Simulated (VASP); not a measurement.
## Hf4Si3O16 (a cell with a defect): single point with r2SCAN

System: Hf4Si3O16 (a cell with a defect).

```
CELL_PARAMETERS angstrom
6.64653 0.00000 0.00000
0.00000 6.64653 0.00000
0.00000 0.00000 6.01473
ATOMIC_POSITIONS crystal
Hf 0.00011 0.99961 0.99213
Hf 0.53064 0.49524 0.52162
Hf 0.94204 0.50249 0.21820
Hf 0.50138 0.01318 0.75018
Si 0.01220 0.49412 0.75020
Si 0.50104 0.00119 0.24297
Si 0.99558 0.00169 0.48905
O 0.98781 0.82139 0.30037
O 0.55551 0.31451 0.81681
O 0.21734 0.42466 0.60855
O 0.68370 0.00112 0.06073
O 0.31386 0.00823 0.06553
O 0.84755 0.51460 0.55797
O 0.98444 0.18787 0.31003
O 0.49211 0.70637 0.77041
O 0.23273 0.51442 0.38535
O 0.81907 0.99594 0.67834
O 0.01538 0.68095 0.92294
O 0.50221 0.17980 0.42815
O 0.99755 0.31465 0.93048
O 0.52508 0.80453 0.40741
O 0.18393 0.99873 0.66673
O 0.64866 0.50543 0.19288
```

```
Program                : VASP 6.6.1
Task                   : single point
Functional             : r2SCAN
Potentials or basis    : VASP PAW PBE potentials, release 64 (Hf_pv, Si, O)
Cutoff                 : 580 eV
k mesh                 : 1 × 1 × 1, shifted
Occupations            : fermi-dirac, width 0.01 eV
Spin                   : no spin polarisation
Dipole correction      : no
Further INCAR settings : ALGO = Normal; EDIFF = 1e-06; NBANDS = 91
```

* Pressure: -3.3 GPa
* Largest force: 0.748 eV/Å
* Band gap on the k mesh: 0.09 eV

Forces in eV/Å, atoms in the order of the input:
```
Hf  -0.154 -0.042  0.103
Hf  -0.133  0.155  0.201
Hf  -0.144  0.012  0.096
Hf   0.198  0.214  0.235
Si  -0.025 -0.071  0.077
Si   0.255 -0.118 -0.125
Si  -0.008 -0.052 -0.093
O   -0.015  0.213  0.061
O   -0.174 -0.191 -0.702
O   -0.097  0.146  0.081
O   -0.034 -0.074  0.000
O    0.037 -0.028  0.018
O    0.062 -0.093 -0.016
O   -0.018 -0.096  0.078
O    0.100  0.000 -0.262
O   -0.001  0.015 -0.059
O    0.099  0.051 -0.004
O   -0.027 -0.165 -0.027
O    0.081 -0.161  0.087
O   -0.042  0.130 -0.041
O   -0.253  0.311 -0.042
O   -0.108  0.030 -0.042
O    0.400 -0.184  0.375
```

Stress tensor (GPa, compression positive):
```
-1.79 -0.20 -0.50
-0.20 -5.21 -0.81
-0.50 -0.81 -2.97
```

Levels at points of the mesh, in eV from the valence-band top:
| k point | band 70 | band 71 | band 72 | band 73 | band 74 | band 75 | band 76 | band 77 | band 78 | band 79 |
| --- | --- | --- | --- | --- | --- | --- | --- | --- | --- | --- |
| (0.25, 0.25, 0.25) | -0.57 | -0.48 | -0.28 | -0.20 | -0.13 | 0.24 | 4.32 | 5.64 | 5.93 | 6.28 |

It took 12 min on 1 thread of Intel(R) Xeon(R) Processor (Emerald Rapids) (shared host), peak memory 0.45 GiB.

Caveat: the PAW data sets were made with another functional, which shifts forces and pressure a little; spin-orbit coupling is left out, which moves the levels of the heavy elements.
